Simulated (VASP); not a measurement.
# K2Sr (P4_2/mnm) in VASP: further runs

K2Sr is run at these levels: PBE; tasks: single point.

Program: VASP 6.6.1. These are calculated values, not measurements. Logs are shortened: lines on timing, memory, paths and dates and some standing lists are left out, and cuts for length are marked.

## Step 1: The cell of the first run

The structure is tetragonal, space group P4_2/mnm (No. 136). The conventional cell has a = 7.044 Å, b = 7.044 Å, c = 4.537 Å, α = 90.00°, β = 90.00°, γ = 90.00°. K (site symmetry m2m) has 3 Sr at 2.98 to 3.05 Å and 1 K at 3.87 Å within 3.9 Å. Sr (site symmetry mmm) has 6 K at 2.98 to 3.05 Å within 3.9 Å.

## Step 2: Single point, PBE

The input, INCAR:

```
SYSTEM = K2Sr
ALGO = Fast
EDIFF = 1E-6
ENCUT = 520
GGA = PE
ISIF = 2
ISMEAR = 0
LASPH = .True.
LCHARG = .False.
LREAL = .False.
LWAVE = .False.
NBANDS = 37
NELM = 60
PREC = Accurate
SIGMA = 0.1
```

The input, KPOINTS:

```
k-points
0
Gamma
  4 4 4
  0 0 0
```

The input, POSCAR:

```
K2Sr
1.0
    7.0437415385      0.0000000000      0.0000000000
    0.0000000000      7.0437415385      0.0000000000
    0.0000000000      0.0000000000      4.5368809779
K Sr
4 2
Direct
    0.3060000000      0.3060000000      0.0000000000
    0.1940000000      0.8060000000      0.5000000000
    0.6940000000      0.6940000000      0.0000000000
    0.8060000000      0.1940000000      0.5000000000
    0.0000000000      0.0000000000      0.0000000000
    0.5000000000      0.5000000000      0.5000000000
```

Potentials or basis: VASP PAW PBE potentials, release 64 (K_sv, Sr_sv).

Run with:

```sh
cat potpaw_PBE.64/K_sv/POTCAR potpaw_PBE.64/Sr_sv/POTCAR > POTCAR
mpirun -np 1 vasp_std > vasp.out
```

OUTCAR:

```text
SYSTEM = K2Sr
   EDIFF = 1E-6
   ENCUT = 520
   GGA = PE
   ISIF = 2
   ISMEAR = 0
   LASPH = .True.
   LREAL = .False.
   NELM = 60
   PREC = Accurate

 ion  position               nearest neighbor table
   1  0.306  0.306  0.000-   6 2.98   6 2.98   5 3.05
   2  0.194  0.806  0.500-   5 2.98   5 2.98   6 3.05
   3  0.694  0.694  0.000-   6 2.98   6 2.98   5 3.05
   4  0.806  0.194  0.500-   5 2.98   5 2.98   6 3.05
   5  0.000  0.000  0.000-   2 2.98   4 2.98   2 2.98   4 2.98   3 3.05   1 3.05
   6  0.500  0.500  0.500-   1 2.98   3 2.98   1 2.98   3 2.98   2 3.05   4 3.05

  LATTYP: Found a simple tetragonal cell.
 ALAT       =     7.0437415385
 C/A-ratio  =     0.6441010013

  Lattice vectors:

 A1 = (   7.0437415385,   0.0000000000,   0.0000000000)
 A2 = (   0.0000000000,   7.0437415385,   0.0000000000)
 A3 = (   0.0000000000,   0.0000000000,   4.5368809779)

Analysis of symmetry for initial positions (statically):
=====================================================================
 Subroutine PRICEL returns:
 Original cell was already a primitive cell.

 Routine SETGRP: Setting up the symmetry group for a
 simple tetragonal supercell.

 Subroutine GETGRP returns: Found 16 space group operations
 (whereof  8 operations were pure point group operations)
 out of a pool of 16 trial point group operations.

The static configuration has the point symmetry D_2h.
 The point group associated with its full space group is D_4h.

Analysis of symmetry for dynamics (positions and initial velocities):
=====================================================================
 Subroutine PRICEL returns:
 Original cell was already a primitive cell.

 Routine SETGRP: Setting up the symmetry group for a
 simple tetragonal supercell.

 Subroutine GETGRP returns: Found 16 space group operations
 (whereof  8 operations were pure point group operations)
 out of a pool of 16 trial point group operations.

The dynamic configuration has the point symmetry D_2h.
 The point group associated with its full space group is D_4h.

 Subroutine INISYM returns: Found 16 space group operations
 (whereof  8 operations are pure point group operations),
 and found     1 'primitive' translations

----------------------------------------------------------------------------------------

                                     Primitive cell

  volume of cell :     225.0942

  direct lattice vectors                    reciprocal lattice vectors
     7.043741538  0.000000000  0.000000000     0.141970002  0.000000000  0.000000000
     0.000000000  7.043741538  0.000000000     0.000000000  0.141970002  0.000000000
     0.000000000  0.000000000  4.536880978     0.000000000  0.000000000  0.220415745

  length of vectors
     7.043741538  7.043741538  4.536880978     0.141970002  0.141970002  0.220415745

  position of ions in fractional coordinates (direct lattice)
     0.306000000  0.306000000  0.000000000
     0.194000000  0.806000000  0.500000000
     0.694000000  0.694000000  0.000000000
     0.806000000  0.194000000  0.500000000
     0.000000000  0.000000000  0.000000000
     0.500000000  0.500000000  0.500000000

  ion indices of the primitive-cell ions
   primitive index   ion index
                 1           1
                 2           2
                 3           3
                 4           4
                 5           5
                 6           6

----------------------------------------------------------------------------------------

 KPOINTS: k-points

Automatic generation of k-mesh.
 Grid dimensions read from file:
 generate k-points for:    4    4    4

 Generating k-lattice:

  Cartesian coordinates                     Fractional coordinates (reciprocal lattice)
     0.035492500  0.000000000  0.000000000     0.250000000  0.000000000  0.000000000
     0.000000000  0.035492500  0.000000000     0.000000000  0.250000000  0.000000000
     0.000000000  0.000000000  0.055103936     0.000000000  0.000000000  0.250000000

  Length of vectors
     0.035492500  0.035492500  0.055103936

  Shift w.r.t. Gamma in fractional coordinates (k-lattice)
     0.000000000  0.000000000  0.000000000

 Subroutine IBZKPT returns following result:
 ===========================================

 Found     18 irreducible k-points:

 Following reciprocal coordinates:
            Coordinates               Weight
  0.000000  0.000000  0.000000      1.000000
  0.250000  0.000000  0.000000      4.000000
  0.500000  0.000000  0.000000      2.000000
  0.250000  0.250000  0.000000      4.000000
  0.500000  0.250000  0.000000      4.000000
  0.500000  0.500000  0.000000      1.000000
[... 10 lines left out ...]
  0.500000  0.250000  0.500000      4.000000
  0.500000  0.500000  0.500000      1.000000
   k-points           NKPTS =     18   k-points in BZ     NKDIM =     18   number of bands    NBANDS=     37
   number of dos      NEDOS =    301   number of ions     NIONS =      6
   total plane-waves  NPLWV = 104976
   dimension x,y,z NGX =    54 NGY =   54 NGZ =   36
   dimension x,y,z NGXF=   108 NGYF=  108 NGZF=   72
   ions per type =               4   2
   NGX,Y,Z   is equivalent  to a cutoff of  12.75, 12.75, 13.19 a.u.
   NGXF,Y,Z  is equivalent  to a cutoff of  25.49, 25.49, 26.38 a.u.
 SYSTEM =  K2Sr
   PREC   = accura    normal or accurate (medium, high low for compatibility)
   ISTART =      0    job   : 0-new  1-cont  2-samecut
   ICHARG =      2    charge: 1-file 2-atom 10-const
   ISPIN  =      1    spin polarized calculation?
   LNONCOLLINEAR =      F non collinear calculations
   LSORBIT =      F    spin-orbit coupling
   LASPH  =      T    aspherical Exc in radial PAW
   ENCUT  =  520.0 eV  38.22 Ry    6.18 a.u.  13.10 13.10  8.44*2*pi/ulx,y,z
   NELM   =     60;   NELMIN=  2; NELMDL= -5     # of ELM steps
   EDIFF  = 0.1E-05   stopping-criterion for ELM
   LREAL  =      F    real-space projection
   EDIFFG = 0.1E-04   stopping-criterion for IOM
   NSW    =      0    number of steps for IOM
   IBRION =     -1    ionic relax: 0-MD 1-quasi-New 2-CG
   NFREE  =      0    steps in history (QN), initial steepest desc. (CG)
   ISIF   =      2    stress and relaxation
   ISYM   =      2    0-nonsym 1-usesym 2-fastsym
   POTIM  = 0.5000    time-step for ionic-motion
   TEBEG  =    0.0;   TEEND  =   0.0 temperature during run
   PSTRESS=    0.0 pullay stress
   NELECT =      56.0000    total number of electrons
   NUPDOWN=      -1.0000    fix difference up-down
   EMIN   =  10.00;   EMAX   =-10.00  energy-range for DOS
   EFERMI =   0.00;   METHOD = LEGACY
   ISMEAR =     0;   SIGMA  =   0.10  broadening in eV -4-tet -1-fermi 0-gaus
   EFERMI_NEDOS =   21; number of points for ismear=-14 and -15
   IALGO  =     68    algorithm
   IMIX   =      4    mixing-type and parameters
     AMIX     =   0.40;   BMIX     =  1.00
     AMIX_MAG =   1.60;   BMIX_MAG =  1.00
  volume/ion in A,a.u.               =      37.52       253.17
  Fermi-wavevector in a.u.,A,eV,Ry     =   1.029634  1.945726 14.424157  1.060146
  Thomas-Fermi vector in A             =   2.163691
   LORBIT       =      0    0 simple, 1 ext, 2 COOP (PROOUT), +10 PAW based schemes
   GGA     = PE    functional components
   LHFCALC =     F    Hartree Fock is set to
   AEXX    =    0.0000 exact exchange contribution
   IVDW    =     0    specifies the selected vdW correction
   LEPSILON=     F    determine dielectric tensor
   LRPA    =     F    only Hartree local field effects (RPA)
 non-spin polarized calculation
 RMM-DIIS sequential band-by-band and
 Gauss-broadening in eV      SIGMA  =   0.10
  energy-cutoff  :      520.00
  volume of cell :      225.09
 maximum number of plane-waves:      6105
 NGX is ok and might be reduce to    54

 number of electron      55.9999998 magnetization

 Free energy of the ion-electron system (eV)
  ---------------------------------------------------
  ext. energy  EPLUGINS =         0.00000000
  ---------------------------------------------------
  free energy    TOTEN  =         1.37472857 eV

  energy without entropy =        1.40635827  energy(sigma->0) =        1.39054342

 E-fermi :   2.0743     XC(G=0):  -7.8538

 val. band max:        2.0467661065   @ k =   0.5000   0.2500   0.5000
 cond. band min:       2.0916917395   @ k =   0.5000   0.0000   0.5000
 fundamental gap:      0.0449256329
 Fermi energy:         2.0742536016

 k-point     1 :       0.0000    0.0000    0.0000
  band No.  band energies     occupation
      1     -35.1622      2.00000
      2     -35.1560      2.00000
      3     -29.9299      2.00000
      4     -29.9299      2.00000
      5     -29.9277      2.00000
      6     -29.9223      2.00000
[... 29 lines left out ...]
     36       4.2702      0.00000
     37       4.4939      0.00000

 k-point     2 :       0.2500    0.0000    0.0000
  band No.  band energies     occupation
      1     -35.1613      2.00000
      2     -35.1569      2.00000
      3     -29.9296      2.00000
      4     -29.9288      2.00000
      5     -29.9280      2.00000
      6     -29.9234      2.00000
[... 29 lines left out ...]
     36       4.2111      0.00000
     37       4.2818      0.00000

 k-point     3 :       0.5000    0.0000    0.0000
  band No.  band energies     occupation
      1     -35.1591      2.00000
      2     -35.1591      2.00000
      3     -29.9288      2.00000
      4     -29.9288      2.00000
      5     -29.9261      2.00000
      6     -29.9261      2.00000
[... 29 lines left out ...]
     36       3.9342      0.00000
     37       4.0085      0.00000
[... 521 lines left out ...]
 k-point    17 :       0.5000    0.2500    0.5000
  band No.  band energies     occupation
      1     -35.1523      2.00000
      2     -35.1523      2.00000
      3     -29.9379      2.00000
      4     -29.9379      2.00000
      5     -29.9236      2.00000
      6     -29.9236      2.00000
[... 29 lines left out ...]
     36       4.1696      0.00000
     37       4.5617      0.00000

 k-point    18 :       0.5000    0.5000    0.5000
  band No.  band energies     occupation
      1     -35.1523      2.00000
      2     -35.1523      2.00000
      3     -29.9362      2.00000
      4     -29.9362      2.00000
      5     -29.9253      2.00000
      6     -29.9253      2.00000
[... 29 lines left out ...]
     36       4.2057      0.00000
     37       4.3926      0.00000

------------------------ aborting loop because EDIFF is reached ----------------------------------------

  FORCE on cell =-STRESS in cart. coord.  units (eV):
  Direction    XX          YY          ZZ          XY          YZ          ZX
  --------------------------------------------------------------------------------------
  -------------------------------------------------------------------------------------
  Total       11.6161113     11.6161113     14.8741714      0.0000000      0.0000000      0.0000000
  in kB       82.6812695     82.6812695    105.8715213      0.0000000      0.0000000      0.0000000
  external PRESSURE =      90.4113534 kB  Pullay stress =       0.0000000 kB

 VOLUME and BASIS-vectors are now :
 -----------------------------------------------------------------------------
  energy-cutoff  :      520.00
  volume of cell :      225.09
      direct lattice vectors                 reciprocal lattice vectors
     7.043741538  0.000000000  0.000000000     0.141970002  0.000000000  0.000000000
     0.000000000  7.043741538  0.000000000     0.000000000  0.141970002  0.000000000
     0.000000000  0.000000000  4.536880978     0.000000000  0.000000000  0.220415745

 POSITION                                       TOTAL-FORCE (eV/Angst)
 -----------------------------------------------------------------------------------
      2.15538      2.15538      0.00000        -0.498477     -0.498477      0.000000
      1.36649      5.67726      2.26844         0.498477     -0.498477      0.000000
      4.88836      4.88836      0.00000         0.498477      0.498477      0.000000
      5.67726      1.36649      2.26844        -0.498477      0.498477      0.000000
      0.00000      0.00000      0.00000         0.000000      0.000000      0.000000
      3.52187      3.52187      2.26844         0.000000      0.000000      0.000000
 -----------------------------------------------------------------------------------
    total drift:                                0.000000      0.000000      0.000000

  FREE ENERGIE OF THE ION-ELECTRON SYSTEM (eV)
  ---------------------------------------------------
  free  energy   TOTEN  =         1.3747285671 eV

  energy  without entropy=        1.4063582664  energy(sigma->0) =        1.39054342
```

It took 5 min on 1 thread of Intel Xeon Platinum 8259CL at 2.50GHz (Skylake/Cascade Lake), shared host; peak memory 0.39 GiB.

What came out:

| Quantity | Value |
| --- | --- |
| Free energy | 1.3747 eV |
| Pressure | 9.0 GPa |
| Largest force | 0.705 eV/Å |
| Band gap on the k mesh | zero (bands 28 and 29 overlap by 0.40 eV) |

Forces on the atoms (eV/Å):
```
K   -0.498 -0.498  0.000
K    0.498 -0.498  0.000
K    0.498  0.498  0.000
K   -0.498  0.498  0.000
Sr   0.000  0.000  0.000
Sr   0.000  0.000  0.000
```

Levels at points of the mesh, in eV from the Fermi level:
| k point | band 25 | band 26 | band 27 | band 28 | band 29 | band 30 | band 31 | band 32 |
| --- | --- | --- | --- | --- | --- | --- | --- | --- |
| (0.00, 0.00, 0.00) | -2.96 | -0.58 | -0.25 | 0.07 | 0.14 | 0.14 | 0.49 | 1.16 |
| (0.50, 0.00, 0.00) | -1.96 | -1.96 | -0.28 | -0.28 | 0.33 | 0.33 | 1.07 | 1.07 |
| (0.50, 0.50, 0.00) | -1.50 | -1.50 | -0.84 | -0.84 | 0.09 | 0.09 | 1.04 | 1.04 |
| (0.00, 0.00, 0.50) | -0.90 | -0.90 | -0.26 | -0.26 | 0.18 | 0.18 | 1.58 | 1.58 |
| (0.50, 0.00, 0.50) | -0.56 | -0.56 | -0.04 | -0.04 | 0.02 | 0.02 | 0.80 | 0.80 |
| (0.50, 0.50, 0.50) | -0.34 | -0.34 | 0.24 | 0.24 | 0.25 | 0.25 | 0.58 | 0.58 |

Caveat: the cell stands under pressure.

## Step 3: Single point, PBE

This run uses another cell than the first one, of 89.09 Å³/atom.

The input, INCAR:

```
SYSTEM = K2Sr
PREC = Accurate
ENCUT = 520
EDIFF = 1E-6
ISMEAR = 0
SIGMA = 0.1
LREAL = .False.
LASPH = .True.
NELM = 60
ALGO = Fast
ISIF = 2
LWAVE = .False.
LCHARG = .True.
GGA = PE
LELF = .True.
LVHAR = .True.
NBANDS = 37
```

The input, KPOINTS:

```
regular mesh
0
Gamma
  4 4 4
  0 0 0
```

The input, POSCAR:

```
K2Sr
1.0
   10.8609663740      0.0000000000      0.0000000000
    0.0000000000     10.8609663740      0.0000000000
    0.0000000000      0.0000000000      4.5317145772
K Sr
4 2
Direct
    0.2642043990      0.2642043990      0.0000000000
    0.2357956010      0.7642043990      0.5000000000
    0.7357956010      0.7357956010      0.0000000000
    0.7642043990      0.2357956010      0.5000000000
    0.0000000000      0.0000000000      0.0000000000
    0.5000000000      0.5000000000      0.5000000000
```

Potentials or basis: VASP PAW PBE potentials, release 64 (K_sv, Sr_sv).

Run with:

```sh
cat potpaw_PBE.64/K_sv/POTCAR potpaw_PBE.64/Sr_sv/POTCAR > POTCAR
mpirun -np 1 vasp_std > vasp.out
```

Wall time 22 min (1 thread of Intel Xeon Platinum 8259CL at 2.50GHz (Skylake/Cascade Lake), shared host); peak memory 0.76 GiB.

It converged, with:

```
Free energy            : -5.4707 eV
Pressure               : 0.2 GPa
Largest force          : 0.013 eV/Å
Band gap on the k mesh : zero (bands 28 and 29 overlap by 0.53 eV)
```

Forces on the atoms (eV/Å):
```
K   -0.009 -0.009  0.000
K    0.009 -0.009  0.000
K    0.009  0.009  0.000
K   -0.009  0.009  0.000
Sr   0.000  0.000  0.000
Sr   0.000  0.000  0.000
```

Stress tensor (GPa, compression positive):
```
 0.29  0.00  0.00
 0.00  0.29  0.00
 0.00  0.00 -0.08
```

Levels at points of the mesh, in eV from the Fermi level:
| k point | band 25 | band 26 | band 27 | band 28 | band 29 | band 30 | band 31 | band 32 |
| --- | --- | --- | --- | --- | --- | --- | --- | --- |
| (0.00, 0.00, 0.00) | -2.46 | -1.79 | -0.73 | -0.73 | 0.08 | 0.11 | 0.23 | 0.53 |
| (0.50, 0.00, 0.00) | -2.19 | -2.19 | -0.46 | -0.46 | -0.37 | -0.37 | 0.62 | 0.62 |
| (0.50, 0.50, 0.00) | -2.14 | -2.14 | -0.96 | -0.96 | 0.36 | 0.36 | 0.69 | 0.69 |
| (0.00, 0.00, 0.50) | -0.53 | -0.53 | 0.15 | 0.15 | 0.41 | 0.41 | 0.42 | 0.42 |
| (0.50, 0.00, 0.50) | -0.46 | -0.46 | -0.03 | -0.03 | 0.42 | 0.42 | 0.50 | 0.50 |
| (0.50, 0.50, 0.50) | -0.42 | -0.42 | 0.04 | 0.04 | 0.31 | 0.31 | 0.36 | 0.36 |

## Step 4: Single point, PBE

This run uses another cell than the first one, of 93.46 Å³/atom.

The input, INCAR:

```
ALGO = Fast
EDIFF = 1E-6
ENCUT = 520
GGA = PE
ISIF = 2
ISMEAR = 0
LASPH = T
LCHARG = T
LELF = T
LREAL = F
LVHAR = T
LWAVE = F
NBANDS = 37
NELM = 80
PREC = Accurate
SIGMA = 0.1
```

The input, KPOINTS:

```
k-points
0
Gamma
  4 4 8
```

The input, POSCAR:

```
K2Sr
1.0
   11.3978034581      0.0000000000      0.0000000000
    0.0000000000     11.3978034581      0.0000000000
    0.0000000000      0.0000000000      4.3164195163
K Sr
4 2
Direct
    0.2614669647      0.2614669647      0.0000000000
    0.2385330353      0.7614669647      0.5000000000
    0.7385330353      0.7385330353      0.0000000000
    0.7614669647      0.2385330353      0.5000000000
    0.0000000000      0.0000000000      0.0000000000
    0.5000000000      0.5000000000      0.5000000000
```

Run with:

```sh
cat potpaw_PBE.64/K_sv/POTCAR potpaw_PBE.64/Sr_sv/POTCAR > POTCAR
mpirun -np 1 vasp_std > vasp.out
```

Run time: 31 min. Hardware: 1 thread of Intel Xeon Platinum 8259CL at 2.50GHz (Skylake/Cascade Lake), shared host; peak memory 0.91 GiB.

The run converged. Its results:

```
Free energy            : -5.5991 eV
Pressure               : 0.0 GPa
Largest force          : 0.007 eV/Å
Band gap on the k mesh : zero (bands 28 and 29 overlap by 0.72 eV)
```

Forces in eV/Å, atoms in the order of the input:
```
K   -0.005 -0.005  0.000
K    0.005 -0.005  0.000
K    0.005  0.005  0.000
K   -0.005  0.005  0.000
Sr   0.000  0.000  0.000
Sr   0.000  0.000  0.000
```

Levels at points of the mesh, in eV from the Fermi level:
```csv
k point,band 24,band 25,band 26,band 27,band 28,band 29,band 30,band 31,band 32,band 33
"(0.00, 0.00, 0.00)",-15.59,-2.47,-1.92,-0.84,-0.84,-0.05,0.06,0.08,0.33,0.33
"(0.50, 0.00, 0.00)",-15.59,-2.24,-2.24,-0.59,-0.59,-0.50,-0.50,0.55,0.55,0.83
"(0.50, 0.50, 0.00)",-15.59,-2.21,-2.21,-1.01,-1.01,0.17,0.17,0.47,0.47,0.66
"(0.00, 0.00, 0.50)",-15.61,-0.34,-0.34,0.22,0.22,0.39,0.39,0.40,0.40,1.32
"(0.50, 0.00, 0.50)",-15.61,-0.29,-0.29,0.09,0.09,0.40,0.40,0.45,0.45,1.26
"(0.50, 0.50, 0.50)",-15.61,-0.26,-0.26,0.14,0.14,0.32,0.32,0.37,0.37,1.25
```

## Step 5: The runs side by side

```csv
cell,k mesh,gap on the mesh (eV),pressure (GPa),largest force (eV/Å)
"a = 7.044, b = 7.044, c = 4.537 Å, 6 atoms, atomic positions A",4 × 4 × 4,none,9.0,0.70
"a = 10.861, b = 10.861, c = 4.532 Å, 6 atoms, atomic positions B",4 × 4 × 4,none,0.2,0.01
"a = 11.398, b = 11.398, c = 4.316 Å, 6 atoms, atomic positions C",4 × 4 × 8,none,0.0,0.01
```

Alike in all rows: task single point; level PBE; potentials or basis VASP PAW PBE potentials, release 64 (K_sv, Sr_sv); no spin polarisation; cutoff (eV) 520; smearing gaussian 0.1 eV.

Caveats: the cell stands under pressure (at least some runs).

Absolute energies hang on the potentials; compare differences alone.

The gap in the log of VASP goes by the Fermi energy; the results here count the filled bands.